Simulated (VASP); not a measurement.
Here is a VASP 6.6.1 calculation.

INCAR

```
SYSTEM = Ag
PREC = Accurate
ENCUT = 400
EDIFF = 1E-6
ISMEAR = 1
SIGMA = 0.1
LREAL = .FALSE.
LASPH = .TRUE.
NELM = 120
ALGO = Normal
ISIF = 2
LWAVE = .FALSE.
LCHARG = .FALSE.
LDIPOL = .TRUE.
IDIPOL = 3
DIPOL = 0.5 0.5 0.712
GGA = PE
NBANDS = 30
GGA_COMPAT = .FALSE.
NELMDL = -8
```

Contents of KPOINTS:

```
regular mesh
0
G
  15 15 1
  0 0 0
```

Contents of POSCAR:

```
Ag
1.0
    3.0028735933      0.0000000291      0.0000000000
   -1.5014368219      2.6005648016      0.0000000000
    0.0000000000      0.0000000000     34.1374279839
Ag
4
Direct
    0.3333333333      0.6666666667      0.6085677658
    1.0000000000      0.0000000000      0.6783810204
    0.6666666667      0.3333333333      0.7470099729
    0.3333333333      0.6666666667      0.8155382204
```

Potentials or basis: VASP PAW PBE potentials, release 64 (Ag).

Run with:

```console
$ cat potpaw_PBE.64/Ag/POTCAR > POTCAR
$ mpirun -np 1 vasp_std > vasp.out
```

Problem. What does it give for the largest force?

Solution. 0.173 eV/Å.

Problem. Estimate the band gap on the k mesh.

Solution. Zero (bands 22 and 23 overlap by 6.06 eV).

Forces on the atoms (eV/Å):
```
Ag   0.000  0.000  0.173
Ag   0.000  0.000 -0.157
Ag   0.000  0.000  0.048
Ag   0.000  0.000 -0.063
```

The PBE single point behind this (4 atoms in its input) needed 6.3 min (wall time) on one MPI rank of Intel Xeon 8481C. The host was shared with other jobs, which can slow a run.
